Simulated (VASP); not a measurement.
# TmCr (P1) in VASP: single point with PBE

Aim: the single point of TmCr with PBE.

All numbers are computed with VASP 6.6.1; they aren't measurements. Logs are shortened: lines on timing, memory, paths and dates and some standing lists are left out, and cuts for length are marked.

### Step 1. The cell of the first run

The typed cell holds 2 atoms: a = 3.895 Å, b = 3.772 Å, c = 3.939 Å, α = 59.27°, β = 57.94°, γ = 59.81°.

### Step 2. Single point, PBE, collinear spin, ferrimagnetic start

File INCAR:

```
SYSTEM = TmCr
PREC = Accurate
ENCUT = 600
EDIFF = 1E-6
ISMEAR = -1
SIGMA = 0.15
LREAL = .FALSE.
LASPH = .TRUE.
NELM = 200
ALGO = Normal
ISIF = 2
LWAVE = .FALSE.
LCHARG = .TRUE.
ISPIN = 2
MAGMOM = 2 -6
LORBIT = 11
LMAXMIX = 6
GGA = PE
LELF = .TRUE.
LVHAR = .TRUE.
NBANDS = 28
GGA_COMPAT = .FALSE.
```

File KPOINTS:

```
Automatic mesh
0
Gamma
  2 2 2
  0.5 0.5 0.5
```

File POSCAR:

```
TmCr
1.0
   -2.8223430000      0.0327660000      2.6840620000
   -0.0689030000      2.6859250000      2.6479250000
   -2.8350460000      2.7347650000      0.0200640000
Tm Cr
1 1
Direct
    0.9076150000      0.0193790000      0.0420660000
    1.1708340000      0.2762310000      0.2739610000
```

Potentials or basis: VASP PAW PBE potentials, release 64 (Tm, Cr_pv).

Launch:

```bash
$ cat potpaw_PBE.64/Tm/POTCAR potpaw_PBE.64/Cr_pv/POTCAR > POTCAR
$ mpirun -np 1 vasp_std > vasp.out
```

OUTCAR:

```text
SYSTEM = TmCr
   PREC = Accurate
   ENCUT = 600
   EDIFF = 1E-6
   ISMEAR = -1
   LREAL = .FALSE.
   LASPH = .TRUE.
   NELM = 200
   ISIF = 2
   ISPIN = 2
   LORBIT = 11
   GGA = PE

 ion  position               nearest neighbor table
   1  0.908  0.019  0.042-   2 2.29   2 2.31   2 2.39   2 2.42
   2  0.171  0.276  0.274-   1 2.29   1 2.31   1 2.39   1 2.42

  LATTYP: Found a triclinic cell.
 ALAT       =     3.8157025405
 B/A-ratio  =     2.9411344139
 C/A-ratio  =     1.0323499991
 COS(alpha) =     0.0024247063
 COS(beta)  =     0.5271239502
 COS(gamma) =     0.8173545760

  Lattice vectors:

 A1 = (   2.7661430000,  -0.0488400000,   2.6278610000)
 A2 = (   2.6410400000,   2.6210110000,  10.5877090000)
 A3 = (   2.8350460000,  -2.7347650000,  -0.0200640000)

Analysis of symmetry for initial positions (statically):
=====================================================================
 Subroutine PRICEL returns:
 Original cell was already a primitive cell.

 Routine SETGRP: Setting up the symmetry group for a
 triclinic supercell.

 Subroutine GETGRP returns: Found  1 space group operations
 (whereof  1 operations were pure point group operations)
 out of a pool of  2 trial point group operations.

The static configuration has the point symmetry C_1 .

Analysis of symmetry for dynamics (positions and initial velocities):
=====================================================================
 Subroutine PRICEL returns:
 Original cell was already a primitive cell.

 Routine SETGRP: Setting up the symmetry group for a
 triclinic supercell.

 Subroutine GETGRP returns: Found  1 space group operations
 (whereof  1 operations were pure point group operations)
 out of a pool of  2 trial point group operations.

The dynamic configuration has the point symmetry C_1 .

Analysis of structural, dynamic, and magnetic symmetry:
=====================================================================
 Subroutine PRICEL returns:
 Original cell was already a primitive cell.

 Routine SETGRP: Setting up the symmetry group for a
 triclinic supercell.

 Subroutine GETGRP returns: Found  1 space group operations
 (whereof  1 operations were pure point group operations)
 out of a pool of  2 trial point group operations.

The overall configuration has the point symmetry C_1 .

 Subroutine INISYM returns: Found  1 space group operations
 (whereof  1 operations are pure point group operations),
 and found     1 'primitive' translations

----------------------------------------------------------------------------------------

                                     Primitive cell

  volume of cell :      39.9725

  direct lattice vectors                    reciprocal lattice vectors
    -2.822343000  0.032766000  2.684062000    -0.179812888 -0.187769480  0.185785131
    -0.068903000  2.685925000  2.647925000     0.183616987  0.188950419  0.190770172
    -2.835046000  2.734765000  0.020064000    -0.178183393  0.182335887 -0.189589164

  length of vectors
     3.894981700  3.772326541  3.939140514     0.319540556  0.325285593  0.317710164

  position of ions in fractional coordinates (direct lattice)
     0.907615000  0.019379000  0.042066000
     0.170834000  0.276231000  0.273961000

  ion indices of the primitive-cell ions
   primitive index   ion index
                 1           1
                 2           2

----------------------------------------------------------------------------------------

 KPOINTS: Automatic mesh

Automatic generation of k-mesh.
 Grid dimensions read from file:
 generate k-points for:    2    2    2

 Generating k-lattice:

  Cartesian coordinates                     Fractional coordinates (reciprocal lattice)
    -0.089906444 -0.093884740  0.092892565     0.500000000  0.000000000  0.000000000
     0.091808494  0.094475209  0.095385086     0.000000000  0.500000000 -0.000000000
    -0.089091697  0.091167943 -0.094794582     0.000000000  0.000000000  0.500000000

  Length of vectors
     0.159770278  0.162642797  0.158855082

  Shift w.r.t. Gamma in fractional coordinates (k-lattice)
     0.500000000  0.500000000  0.500000000

 Subroutine IBZKPT returns following result:
 ===========================================

 Found      4 irreducible k-points:

 Following reciprocal coordinates:
            Coordinates               Weight
  0.250000  0.250000  0.250000      2.000000
 -0.250000  0.250000  0.250000      2.000000
  0.250000 -0.250000  0.250000      2.000000
 -0.250000 -0.250000  0.250000      2.000000
   k-points           NKPTS =      4   k-points in BZ     NKDIM =      4   number of bands    NBANDS=     28
   number of dos      NEDOS =    301   number of ions     NIONS =      2
   total plane-waves  NPLWV =  30720
   dimension x,y,z NGX =    32 NGY =   30 NGZ =   32
   dimension x,y,z NGXF=    64 NGYF=   60 NGZF=   64
   ions per type =               1   1
   NGX,Y,Z   is equivalent  to a cutoff of  13.66, 13.22, 13.51 a.u.
   NGXF,Y,Z  is equivalent  to a cutoff of  27.32, 26.44, 27.01 a.u.
 SYSTEM =  TmCr
   PREC   = accura    normal or accurate (medium, high low for compatibility)
   ISTART =      0    job   : 0-new  1-cont  2-samecut
   ICHARG =      2    charge: 1-file 2-atom 10-const
   ISPIN  =      2    spin polarized calculation?
   LNONCOLLINEAR =      F non collinear calculations
   LSORBIT =      F    spin-orbit coupling
   LASPH  =      T    aspherical Exc in radial PAW
   ENCUT  =  600.0 eV  44.10 Ry    6.64 a.u.   7.78  7.53  7.87*2*pi/ulx,y,z
   NELM   =    200;   NELMIN=  2; NELMDL= -5     # of ELM steps
   EDIFF  = 0.1E-05   stopping-criterion for ELM
   LREAL  =      F    real-space projection
   EDIFFG = 0.1E-04   stopping-criterion for IOM
   NSW    =      0    number of steps for IOM
   IBRION =     -1    ionic relax: 0-MD 1-quasi-New 2-CG
   NFREE  =      0    steps in history (QN), initial steepest desc. (CG)
   ISIF   =      2    stress and relaxation
   ISYM   =      2    0-nonsym 1-usesym 2-fastsym
   POTIM  = 0.5000    time-step for ionic-motion
   TEBEG  =    0.0;   TEEND  =   0.0 temperature during run
   PSTRESS=    0.0 pullay stress
   NELECT =      35.0000    total number of electrons
   NUPDOWN=      -1.0000    fix difference up-down
   EMIN   =  10.00;   EMAX   =-10.00  energy-range for DOS
   EFERMI =   0.00;   METHOD = LEGACY
   ISMEAR =    -1;   SIGMA  =   0.15  broadening in eV -4-tet -1-fermi 0-gaus
   EFERMI_NEDOS =   21; number of points for ismear=-14 and -15
   IALGO  =     38    algorithm
   IMIX   =      4    mixing-type and parameters
     AMIX     =   0.40;   BMIX     =  1.00
     AMIX_MAG =   1.60;   BMIX_MAG =  1.00
  volume/ion in A,a.u.               =      19.99       134.87
  Fermi-wavevector in a.u.,A,eV,Ry     =   1.566188  2.959666 33.374344  2.452945
  Thomas-Fermi vector in A             =   2.668553
   LORBIT       =     11    0 simple, 1 ext, 2 COOP (PROOUT), +10 PAW based schemes
   GGA     = PE    functional components
   LHFCALC =     F    Hartree Fock is set to
   AEXX    =    0.0000 exact exchange contribution
   IVDW    =     0    specifies the selected vdW correction
   LEPSILON=     F    determine dielectric tensor
   LRPA    =     F    only Hartree local field effects (RPA)
 spin polarized calculation
  energy-cutoff  :      600.00
  volume of cell :       39.97
 maximum number of plane-waves:      1343
   NGX = 15   NGY = 15   NGZ = 15

 number of electron      35.0000001 magnetization      -2.3828944

 Free energy of the ion-electron system (eV)
  ---------------------------------------------------
  ext. energy  EPLUGINS =         0.00000000
  ---------------------------------------------------
  free energy    TOTEN  =        -8.98137163 eV

  energy without entropy =       -8.56097224  energy(sigma->0) =       -8.77117193

 E-fermi :   4.3873     XC(G=0): -11.2879

 val. band max:        4.1867210109   @ k =   0.2500   0.2500   0.2500
 cond. band min:       4.3984752422   @ k =  -0.2500   0.2500   0.2500
 fundamental gap:      0.2117542313
 Fermi energy:         4.3872909009

 spin component 1

 k-point     1 :       0.2500    0.2500    0.2500
  band No.  band energies     occupation
      1     -45.5207      1.00000
      2     -36.8403      1.00000
      3     -36.8196      1.00000
      4     -36.7381      1.00000
      5     -18.9919      1.00000
      6     -18.8685      1.00000
[... 20 lines left out ...]
     27      14.8443      0.00000
     28      16.2982      0.00000
[... 63 lines left out ...]
 k-point     4 :      -0.2500   -0.2500    0.2500
  band No.  band energies     occupation
      1     -45.5275      1.00000
      2     -36.8515      1.00000
      3     -36.8347      1.00000
      4     -36.7057      1.00000
      5     -18.9989      1.00000
      6     -18.9109      1.00000
[... 20 lines left out ...]
     27      14.6802      0.00000
     28      15.4924      0.00000
 Fermi energy:         4.3872909009

 spin component 2

 k-point     1 :       0.2500    0.2500    0.2500
  band No.  band energies     occupation
      1     -45.4086      1.00000
      2     -39.2044      1.00000
      3     -39.1537      1.00000
      4     -39.1385      1.00000
      5     -18.9705      1.00000
      6     -18.8742      1.00000
[... 20 lines left out ...]
     27      14.0253      0.00000
     28      16.0079      0.00000
[... 63 lines left out ...]
 k-point     4 :      -0.2500   -0.2500    0.2500
  band No.  band energies     occupation
      1     -45.4217      1.00000
      2     -39.2100      1.00000
      3     -39.1736      1.00000
      4     -39.0976      1.00000
      5     -18.9870      1.00000
      6     -18.8918      1.00000
[... 20 lines left out ...]
     27      11.8493      0.00000
     28      14.2219      0.00000

------------------------ aborting loop because EDIFF is reached ----------------------------------------

  FORCE on cell =-STRESS in cart. coord.  units (eV):
  Direction    XX          YY          ZZ          XY          YZ          ZX
  --------------------------------------------------------------------------------------
  -------------------------------------------------------------------------------------
  Total        4.5006396      3.7187106      3.8521932      0.6280784      0.3759945     -0.3234743
  in kB      180.3948010    149.0534946    154.4037495     25.1746621     15.0706273    -12.9655070
  external PRESSURE =     161.2840150 kB  Pullay stress =       0.0000000 kB

 VOLUME and BASIS-vectors are now :
 -----------------------------------------------------------------------------
  energy-cutoff  :      600.00
  volume of cell :       39.97
      direct lattice vectors                 reciprocal lattice vectors
    -2.822343000  0.032766000  2.684062000    -0.179812888 -0.187769480  0.185785131
    -0.068903000  2.685925000  2.647925000     0.183616987  0.188950419  0.190770172
    -2.835046000  2.734765000  0.020064000    -0.178183393  0.182335887 -0.189589164

 POSITION                                       TOTAL-FORCE (eV/Angst)
 -----------------------------------------------------------------------------------
     -2.68220      0.19683      2.48825        -0.115591      0.587862      1.029768
     -1.27788      1.49675      1.19546         0.115591     -0.587862     -1.029768
 -----------------------------------------------------------------------------------
    total drift:                                0.000292     -0.000368     -0.000614

  FREE ENERGIE OF THE ION-ELECTRON SYSTEM (eV)
  ---------------------------------------------------
  free  energy   TOTEN  =        -8.9813716325 eV

  energy  without entropy=       -8.5609722351  energy(sigma->0) =       -8.77117193

 total charge

# of ion       s       p       d       f       tot
--------------------------------------------------
    1        2.240   5.961   0.910  12.569  21.679
    2        0.335   6.139   4.648   0.000  11.122
--------------------------------------------------
tot          2.575  12.100   5.557  12.569  32.802

 magnetization (x)

# of ion       s       p       d       f       tot
--------------------------------------------------
    1       -0.060  -0.063  -0.110   0.417   0.184
    2       -0.111  -0.013  -2.406   0.000  -2.530
--------------------------------------------------
tot         -0.171  -0.076  -2.517   0.417  -2.346
```

It took 63 s on 1 thread of Intel Xeon 8481C, shared host; peak memory 0.21 GiB.

What came out:

- Free energy: -8.9814 eV
- Pressure: 16.1 GPa
- Largest force: 1.191 eV/Å
- Net moment: -2.38 μB per cell
- Site moments: Tm +0.18; Cr -2.53 μB
- Valence electrons inside the program's atomic spheres: Tm 21.68; Cr 11.12

Forces on the atoms (eV/Å):
```
Tm  -0.116  0.588  1.030
Cr   0.116 -0.588 -1.030
```

Caveat: the k points lie up to 1.02 Å⁻¹ apart, too coarse for converged energies, forces and pressures; the magnetic or orbital state may not be the lowest; spin-orbit coupling is left out, which moves the levels of the heavy elements; semilocal functionals describe open f shells poorly, which spoils levels, moments and volumes; forces of over 1 eV/Å act on the atoms, so gaps and moduli don't describe the material at rest. The state reached can hang on the start; a lower one may exist.
